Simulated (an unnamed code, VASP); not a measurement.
**TaC15: VASP beside the unnamed code**

```
Ta C
1.0
     0.00000    3.56688    3.56688
     3.56688    0.00000    3.56688
     3.56688    3.56688    0.00000
Ta C
1 15
Direct
  0.00000 0.00000 0.00000
  0.00114 0.00114 0.49886
  0.00114 0.49886 0.00114
  0.00114 0.49886 0.49886
  0.49886 0.00114 0.00114
  0.49886 0.00114 0.49886
  0.49886 0.49886 0.00114
  0.50000 0.50000 0.50000
  0.14532 0.14532 0.14532
  0.14532 0.14532 0.56405
  0.14532 0.56405 0.14532
  0.12769 0.62410 0.62410
  0.56405 0.14532 0.14532
  0.62410 0.12769 0.62410
  0.62410 0.62410 0.12769
  0.62410 0.62410 0.62410
```

Alike in both runs: functional PBEsol; k mesh 4 × 4 × 4; occupations gaussian, width 0.05 eV; collinear spin; Hubbard terms Ta d U = 2.0 eV.

The unnamed code relaxed the structure, and its values are those at the end. VASP's run is a single point on that final structure, the one shown.

|  | VASP | unnamed code |
| --- | --- | --- |
| version | VASP 6.6.1 | unnamed code |
| potentials or method | VASP PAW PBE potentials, release 64 (Ta_sv_GW, C) | scalar-relativistic, plane waves, PAW |
| plane-wave cutoff (eV) | 700 | 420 |
| valence electrons in the cell | 73 | 73 |

VASP gave:

```
gap on the k mesh at the Fermi level (eV)                     : none
rms of the force components (eV/Å)                            : 0.062
net moment per atom (μB)                                      : 0.02
size of the moment on the site where the two differ most (μB) : 0.17
```

**Question.** Which values does the unnamed code return?

**Answer.** gap on the k mesh at the Fermi level (eV): none; rms of the force components (eV/Å): 0.006; net moment per atom (μB): 0.02; size of the moment on the site where the two differ most (μB): 0.06.

VASP's potentials were made for PBE, not for PBEsol. Site moments also hang on the region over which each program counts them. The programs project onto different local orbitals, so the same U acts differently, and such runs can settle in different states. A gap of «none» marks a metal or a gap that the smearing closes. The unnamed code's warnings: filled band counts differ across k points, stress scf threshold loose.

The k mesh is coarse, so the values compare programs but aren't converged. Spin-orbit coupling is off throughout.

Run times:

|  | VASP | unnamed code |
| --- | --- | --- |
| wall time | not given | 14 s |
| run on | 1 core | 4 threads |
| processor | Intel Xeon Platinum 8375C (Ice Lake) | Arm Neoverse V2 |
| launch command | `mpirun -np 1 vasp_std > vasp.out` | `dft run input.yaml --threads 4 --pin off --max-ram 8192MiB --backend cpu --events-out ev --progress --plain --runs-dir out` |

Each time is that of a single run on a shared host, so it is rough. The unnamed code's time covers its whole relaxation, of 5 steps. The unnamed code was a development build. These times show the scale of the cost.
